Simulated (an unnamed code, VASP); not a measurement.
InP: VASP beside the unnamed code

```
CELL_PARAMETERS angstrom
0.00000 2.93050 2.93050
2.93050 0.00000 2.93050
2.93050 2.93050 0.00000
ATOMIC_POSITIONS crystal
In 0.00376 0.00189 0.99303
P 0.23607 0.24301 0.27583
```

Alike in both runs: task single point; functional PBE; k mesh 3 × 3 × 3; no spin polarisation.

```csv
,VASP,unnamed code
version,VASP 6.6.1,unnamed code
potentials or method,"VASP PAW PBE potentials, release 64 (In_d, P), cutoff 500 eV","plane waves, PAW"
occupations,"methfessel-paxton of order 1, width 0.1 eV",methfessel-paxton of order 1
valence electrons in the cell,18,18
```

The unnamed code gave:

| Quantity | Value |
| --- | --- |
| rms of the force components (eV/Å) | 0.666 |

**Question.** What did VASP give for the same quantities?

**Answer.** rms of the force components (eV/Å): 0.659.

Atom by atom the forces differ by 0.007 eV/Å (rms over components).

The k mesh is coarse, so the values compare programs but aren't converged.
